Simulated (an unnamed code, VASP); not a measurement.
TaN: VASP beside the unnamed code

```
Ta N
1.0
     2.92265    0.00000    0.00000
     0.00000    5.22589    0.00000
     0.00000    0.00000   24.05151
Ta N
7 7
Direct
  0.00000 0.50000 0.31183
  0.50000 0.00000 0.37455
  0.50000 0.50000 0.43728
  0.00000 0.00000 0.50000
  0.50000 0.50000 0.56272
  0.50000 0.00000 0.62545
  0.00000 0.50000 0.68817
  0.00000 0.89249 0.31183
  0.00000 0.30375 0.38569
  0.00000 0.80375 0.42614
  0.00000 0.39249 0.50000
  0.00000 0.80375 0.57386
  0.00000 0.30375 0.61431
  0.00000 0.89249 0.68817
```

Alike in both runs: task single point; functional PBE; k mesh 6 × 3 × 1; occupations gaussian, width 0.1 eV; no spin polarisation.

|  | VASP | unnamed code |
| --- | --- | --- |
| version | VASP 6.6.1 | unnamed code |
| potentials or method | VASP PAW PBE potentials, release 64 (Ta_pv, N) | scalar-relativistic, plane waves, PAW |
| plane-wave cutoff (eV) | 520 | 420 |
| valence electrons in the cell | 112 | 126 |

The unnamed code gave:

```
gap on the k mesh at the Fermi level (eV) : none
rms of the force components (eV/Å)        : 0.825
```

Task: Estimate VASP's values.

Result: gap on the k mesh at the Fermi level (eV): none; rms of the force components (eV/Å): 0.815.

A gap of «none» marks a metal or a gap that the smearing closes. VASP's potentials hold 112 valence electrons a cell and the unnamed code's 126, so a difference there can come from the potentials and not from the codes.

The k mesh is coarse, so the values compare programs but aren't converged. Spin-orbit coupling is off throughout.

Time and hardware:

- unnamed code: 20 s of wall time on 1 thread of an Intel Xeon Platinum 8488C (Sapphire Rapids), started by `dft run input.yaml --threads 1 --pin off --max-ram 2560MiB --backend cpu --events-out ev --progress --plain --runs-dir out`.

Each run was timed once on a shared host, so it is rough. A run may also have computed things that aren't shown. The unnamed code was a development build. These times show the scale of the cost.
